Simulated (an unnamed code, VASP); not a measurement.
## One calculation of TaN, two programs

```
Ta N
1.0
     0.00000    2.21132    2.21132
     2.21132    0.00000    2.21132
     2.21132    2.21132    0.00000
Ta N
1 1
Direct
  0.50000 0.50000 0.50000
  0.00000 0.00000 0.00000
```

Alike in both runs: functional r2SCAN; k mesh 7 × 7 × 7; occupations fermi-dirac, width 0.05 eV; non-collinear spin, spin-orbit coupling.

```csv
,VASP,unnamed code
version,VASP 6.6.1,unnamed code
potentials or method,"VASP PAW PBE potentials, release 64 (Ta_sv_GW, N)",unnamed-code PAW
plane-wave cutoff (eV),770,500
valence electrons in the cell,18,18
task,single point,band structure
```

|  | VASP | unnamed code | unnamed code less VASP |
| --- | --- | --- | --- |
| pressure (GPa) | -5.8 | -6.3 | -0.46 |

VASP's potentials were made for PBE, not for r2SCAN.

Run times:

- unnamed code: 13 s of wall time on 2 threads of an Arm Neoverse V1, started by `dft run input.yaml --threads 2 --pin off --max-ram 5632MiB --backend cpu --events-out ev --progress --plain --runs-dir out`.

Each run was timed once on a host shared with other jobs, which can slow it. A time includes anything else that the run computed. The unnamed code was a development build. These times show the scale of the cost.
